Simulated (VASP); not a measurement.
# SrO (Fm-3m) in VASP: elastic constants with r2SCAN

Aim: the elastic constants of SrO with r2SCAN.

Program: VASP 6.6.1. These are calculated values, not measurements. Logs are shortened: lines on timing, memory, paths and dates and some standing lists are left out, and cuts for length are marked.

### Step 1. The cell of the first run

It takes space group Fm-3m (No. 225, cubic). Conventional cell: a = 5.161 Å, b = 5.161 Å, c = 5.161 Å, α = 90.00°, β = 90.00°, γ = 90.00°. Within 3.4 Å of Sr (site symmetry m-3m) lie 6 O at 2.58 Å. Within 3.4 Å of O (site symmetry m-3m) lie 6 Sr at 2.58 Å.

### Step 2. Elastic constants, r2SCAN

File INCAR:

```
ALGO     = Normal         # electronic algorithm
EDIFF    = 1E-8           # SCF threshold, eV
ENCUT    = 600            # plane-wave cutoff, eV
IBRION   = 6              # ionic algorithm
ISIF     = 3              # what is computed and relaxed
ISMEAR   = 0              # smearing method
LASPH    = True           # aspherical terms in the spheres
LCHARG   = False          # write CHGCAR
LMIXTAU  = True         
LREAL    = False          # projectors in reciprocal space
LWAVE    = False          # write WAVECAR
METAGGA  = R2SCAN         # meta-GGA
NELM     = 60             # most SCF steps
NFREE    = 2            
NSW      = 1              # ionic steps
POTIM    = 0.015          # step
PREC     = Accurate       # precision mode
SIGMA    = 0.01           # smearing width, eV
```

File KPOINTS:

```
k-points
0
Gamma
  8 8 8
```

File POSCAR:

```
SrO
1.0
    0.0000000000      2.5803129926      2.5803129926
    2.5803129926      0.0000000000      2.5803129926
    2.5803129926      2.5803129926      0.0000000000
Sr O
1 1
Direct
    0.5000000000      0.5000000000      0.5000000000
    0.0000000000      0.0000000000      0.0000000000
```

Potentials or basis: VASP PAW PBE potentials, release 64 (Sr_sv, O).

The run is started by

```bash
cat potpaw_PBE.64/Sr_sv/POTCAR potpaw_PBE.64/O/POTCAR > POTCAR
mpirun -np 1 vasp_std > vasp.out
```

OUTCAR:

```text
EDIFF = 1E-8
   ENCUT = 600
   IBRION = 6
   ISIF = 3
   ISMEAR = 0
   LASPH = True
   LREAL = False
   METAGGA = R2SCAN
   NELM = 60
   NFREE = 2
   NSW = 1
   POTIM = 0.015
   PREC = Accurate

 ion  position               nearest neighbor table
   1  0.500  0.500  0.500-   2 2.58   2 2.58   2 2.58   2 2.58   2 2.58   2 2.58
   2  0.000  0.000  0.000-   1 2.58   1 2.58   1 2.58   1 2.58   1 2.58   1 2.58

  LATTYP: Found a face centered cubic cell.
 ALAT       =     5.1606259852

  Lattice vectors:

 A1 = (   0.0000000000,   2.5803129926,   2.5803129926)
 A2 = (   2.5803129926,   0.0000000000,   2.5803129926)
 A3 = (   2.5803129926,   2.5803129926,   0.0000000000)

Analysis of symmetry for initial positions (statically):
=====================================================================
 Subroutine PRICEL returns:
 Original cell was already a primitive cell.

 Routine SETGRP: Setting up the symmetry group for a
 face centered cubic supercell.

 Subroutine GETGRP returns: Found 48 space group operations
 (whereof 48 operations were pure point group operations)
 out of a pool of 48 trial point group operations.

The static configuration has the point symmetry O_h .

Analysis of symmetry for dynamics (positions and initial velocities):
=====================================================================
 Subroutine PRICEL returns:
 Original cell was already a primitive cell.

 Routine SETGRP: Setting up the symmetry group for a
 face centered cubic supercell.

 Subroutine GETGRP returns: Found 48 space group operations
 (whereof 48 operations were pure point group operations)
 out of a pool of 48 trial point group operations.

The dynamic configuration has the point symmetry O_h .

 Subroutine INISYM returns: Found 48 space group operations
 (whereof 48 operations are pure point group operations),
 and found     1 'primitive' translations

----------------------------------------------------------------------------------------

                                     Primitive cell

  volume of cell :      34.3595

  direct lattice vectors                    reciprocal lattice vectors
     0.000000000  2.580312993  2.580312993    -0.193774942  0.193774942  0.193774942
     2.580312993  0.000000000  2.580312993     0.193774942 -0.193774942  0.193774942
     2.580312993  2.580312993  0.000000000     0.193774942  0.193774942 -0.193774942

  length of vectors
     3.649113629  3.649113629  3.649113629     0.335628044  0.335628044  0.335628044

  position of ions in fractional coordinates (direct lattice)
     0.500000000  0.500000000  0.500000000
     0.000000000  0.000000000  0.000000000

  ion indices of the primitive-cell ions
   primitive index   ion index
                 1           1
                 2           2

----------------------------------------------------------------------------------------

 KPOINTS: k-points

Automatic generation of k-mesh.
 Grid dimensions read from file:
 generate k-points for:    8    8    8

 Generating k-lattice:

  Cartesian coordinates                     Fractional coordinates (reciprocal lattice)
    -0.024221868  0.024221868  0.024221868     0.125000000  0.000000000  0.000000000
     0.024221868 -0.024221868  0.024221868     0.000000000  0.125000000  0.000000000
     0.024221868  0.024221868 -0.024221868     0.000000000  0.000000000  0.125000000

  Length of vectors
     0.041953506  0.041953506  0.041953506

  Shift w.r.t. Gamma in fractional coordinates (k-lattice)
     0.000000000  0.000000000  0.000000000

 Subroutine IBZKPT returns following result:
 ===========================================

 Found     29 irreducible k-points:
[... 70 lines left out ...]
   LORBIT       =      0    0 simple, 1 ext, 2 COOP (PROOUT), +10 PAW based schemes
   METAGGA = R2SCAN    functional components
   LHFCALC =     F    Hartree Fock is set to
   AEXX    =    0.0000 exact exchange contribution
   IVDW    =     0    specifies the selected vdW correction
   LEPSILON=     F    determine dielectric tensor
   LRPA    =     F    only Hartree local field effects (RPA)
 finite differences with symmetry
 non-spin polarized calculation
 Gauss-broadening in eV      SIGMA  =   0.01
  energy-cutoff  :      600.00
  volume of cell :       34.36
 maximum number of plane-waves:      1162
 NGX is ok and might be reduce to    30

--------------------------------------- Ionic step        1  -------------------------------------------

 number of electron      15.9999998 magnetization

 Free energy of the ion-electron system (eV)
  ---------------------------------------------------
  ext. energy  EPLUGINS =         0.00000000
  ---------------------------------------------------
  free energy    TOTEN  =       -27.05821615 eV

  energy without entropy =      -27.05821615  energy(sigma->0) =      -27.05821615

------------------------ aborting loop because EDIFF is reached ----------------------------------------

  FORCE on cell =-STRESS in cart. coord.  units (eV):
  Direction    XX          YY          ZZ          XY          YZ          ZX
  --------------------------------------------------------------------------------------
  -------------------------------------------------------------------------------------
  Total        0.0853739      0.0853739      0.0853739     -0.0000000     -0.0000000      0.0000000
  in kB        3.9809660      3.9809660      3.9809660     -0.0000000     -0.0000000      0.0000000
  external PRESSURE =       3.9809660 kB  Pullay stress =       0.0000000 kB
[... 89 lines left out ...]
  FREE ENERGIE OF THE ION-ELECTRON SYSTEM (eV)
  ---------------------------------------------------
  free  energy   TOTEN  =       -27.0520854459 eV

  energy  without entropy=      -27.0520854459  energy(sigma->0) =      -27.05208545

[... ionic steps 4 to 14 ...]

--------------------------------------- Ionic step       15  -------------------------------------------

 number of electron      15.9999998 magnetization

------------------------ aborting loop because EDIFF is reached ----------------------------------------
[... 67 lines left out ...]
--------------------------------------- Ionic step       17  -------------------------------------------

 number of electron      15.9999999 magnetization

 Free energy of the ion-electron system (eV)
  ---------------------------------------------------
  ext. energy  EPLUGINS =         0.00000000
  ---------------------------------------------------
  free energy    TOTEN  =       -27.05795574 eV

  energy without entropy =      -27.05795574  energy(sigma->0) =      -27.05795574

 E-fermi :   1.3641     XC(G=0): -10.5297

 val. band max:        1.2899361478   @ k =   0.0000   0.0000   0.0000
 cond. band min:       5.0398329485   @ k =   0.0000   0.5000   0.5000
 fundamental gap:      3.7498968008
 Fermi energy:         1.3640958491

 k-point     1 :       0.0000    0.0000    0.0000
  band No.  band energies     occupation
      1     -32.2197      2.00000
      2     -14.7249      2.00000
      3     -13.2540      2.00000
      4     -13.2540      2.00000
      5     -13.2535      2.00000
      6       1.2898      2.00000
      7       1.2898      2.00000
      8       1.2899      2.00000
      9       5.8695      0.00000
     10       8.0445      0.00000
     11       8.0453      0.00000
     12       8.0453      0.00000
[... 331 lines left out ...]
 k-point    24 :      -0.3750    0.2500    0.1250
  band No.  band energies     occupation
      1     -32.0668      2.00000
      2     -15.7549      2.00000
      3     -13.6191      2.00000
      4     -13.4739      2.00000
      5     -12.5765      2.00000
      6      -0.2349      2.00000
      7       0.4436      2.00000
      8       0.5189      2.00000
      9       8.1653      0.00000
     10       8.5390      0.00000
     11      11.2150      0.00000
     12      11.3561      0.00000

 [... further k-points ...]

------------------------ aborting loop because EDIFF is reached ----------------------------------------

  FORCE on cell =-STRESS in cart. coord.  units (eV):
  Direction    XX          YY          ZZ          XY          YZ          ZX
  --------------------------------------------------------------------------------------
  -------------------------------------------------------------------------------------
  Total        0.0903912      0.0847883      0.0847883     -0.0000000      0.0000000      0.0000000
  in kB        4.2149205      3.9536623      3.9536623     -0.0000000      0.0000000      0.0000000
  external PRESSURE =       4.0407484 kB  Pullay stress =       0.0000000 kB
[... 17 lines left out ...]
  FREE ENERGIE OF THE ION-ELECTRON SYSTEM (eV)
  ---------------------------------------------------
  free  energy   TOTEN  =       -27.0579557432 eV

  energy  without entropy=      -27.0579557432  energy(sigma->0) =      -27.05795574

 INTERNAL STRAIN TENSORS FROM STRAINED CELLS
 ============================================

 INTERNAL STRAIN TENSOR FOR ION    1 for displacements in x,y,z  (eV/Angst):
          X           Y           Z          XY          YZ          ZX
  --------------------------------------------------------------------------------
  x    -0.00000    -0.00000     0.00000     0.00000     0.00000    -0.00000
  y     0.00000     0.00000    -0.00000    -0.00000     0.00000     0.00000
  z     0.00000     0.00000     0.00000    -0.00000     0.00000     0.00000

 INTERNAL STRAIN TENSORS FROM DISPLACED ATOMS
 ============================================

 INTERNAL STRAIN TENSOR FOR ION    1 for displacements in x,y,z  (eV/Angst):
          X           Y           Z          XY          YZ          ZX
  --------------------------------------------------------------------------------
  x     0.00000     0.00000     0.00000     0.00000     0.00000     0.00000
  y     0.00000     0.00000     0.00000     0.00000     0.00000     0.00000
  z     0.00000     0.00000     0.00000     0.00000     0.00000     0.00000

 INTERNAL STRAIN TENSOR FOR ION    2 for displacements in x,y,z  (eV/Angst):
          X           Y           Z          XY          YZ          ZX
  --------------------------------------------------------------------------------
  x     0.00000     0.00000     0.00000     0.00000     0.00000     0.00000
  y     0.00000     0.00000     0.00000     0.00000     0.00000     0.00000
  z     0.00000     0.00000     0.00000     0.00000     0.00000     0.00000

 Eigenvectors and eigenvalues of the dynamical matrix
 ----------------------------------------------------

   1 f  =    6.582574 THz    41.359532 2PiTHz  219.571034 cm-1    27.223326 meV
             X         Y         Z           dx          dy          dz
      2.580313  2.580313  2.580313     0.000000    0.000000   -0.392730
      0.000000  0.000000  0.000000     0.000000    0.000000    0.919654
[... 21 lines left out ...]
   6 f/i=    0.001577 THz     0.009911 2PiTHz    0.052617 cm-1     0.006524 meV
             X         Y         Z           dx          dy          dz
      2.580313  2.580313  2.580313    -0.919139    0.029458    0.008909
      0.000000  0.000000  0.000000    -0.392510    0.012580    0.003805

--------------------------------------------------------------------------------------------------------

 ELASTIC MODULI CONTR FROM IONIC RELAXATION (kBar)
 Direction    XX          YY          ZZ          XY          YZ          ZX
 --------------------------------------------------------------------------------
 XX           0.0000      0.0000      0.0000      0.0000      0.0000      0.0000
 YY           0.0000      0.0000      0.0000      0.0000      0.0000      0.0000
 ZZ           0.0000      0.0000      0.0000      0.0000      0.0000      0.0000
 XY           0.0000      0.0000      0.0000      0.0000      0.0000      0.0000
 YZ           0.0000      0.0000      0.0000      0.0000      0.0000      0.0000
 ZX           0.0000      0.0000      0.0000      0.0000      0.0000      0.0000
 --------------------------------------------------------------------------------

 TOTAL ELASTIC MODULI (kBar)
 Direction    XX          YY          ZZ          XY          YZ          ZX
 --------------------------------------------------------------------------------
 XX        1888.7569    478.5195    478.5195      0.0000     -0.0000     -0.0000
 YY         478.5195   1888.7569    478.5195      0.0000     -0.0000     -0.0000
 ZZ         478.5195    478.5195   1888.7569      0.0000      0.0000      0.0000
 XY           0.0000      0.0000      0.0000    552.2415      0.0000      0.0000
 YZ          -0.0000     -0.0000      0.0000      0.0000    552.2415      0.0000
 ZX          -0.0000     -0.0000      0.0000      0.0000      0.0000    552.2415
 --------------------------------------------------------------------------------
```

It took 46 min on 1 thread of Intel Xeon Platinum 8488C (Sapphire Rapids), shared host; peak memory 0.3 GiB.

Results:

- Elastic constants C11, C12, C44: 189, 48, 55 GPa
- Voigt bulk modulus: 95 GPa
- Highest phonon frequency at Γ, LO-TO splitting left out: 220 cm⁻¹

Phonon frequencies in cm⁻¹ (negative: imaginary):
```
              q point        frequencies
(0.000, 0.000, 0.000)  0 0 0 220 220 220
```

Elastic tensor in Voigt notation (GPa, in the Cartesian axes of the cell as first typed):
```
189  48  48   0   0   0
 48 189  48   0   0   0
 48  48 189   0   0   0
  0   0   0  55   0   0
  0   0   0   0  55   0
  0   0   0   0   0  55
```

Clamped-ion elastic tensor (GPa):
```
189  48  48   0   0   0
 48 189  48   0   0   0
 48  48 189   0   0   0
  0   0   0  55   0   0
  0   0   0   0  55   0
  0   0   0   0   0  55
```

Caveat: the PAW data sets were made with another functional, which shifts forces and pressure a little.
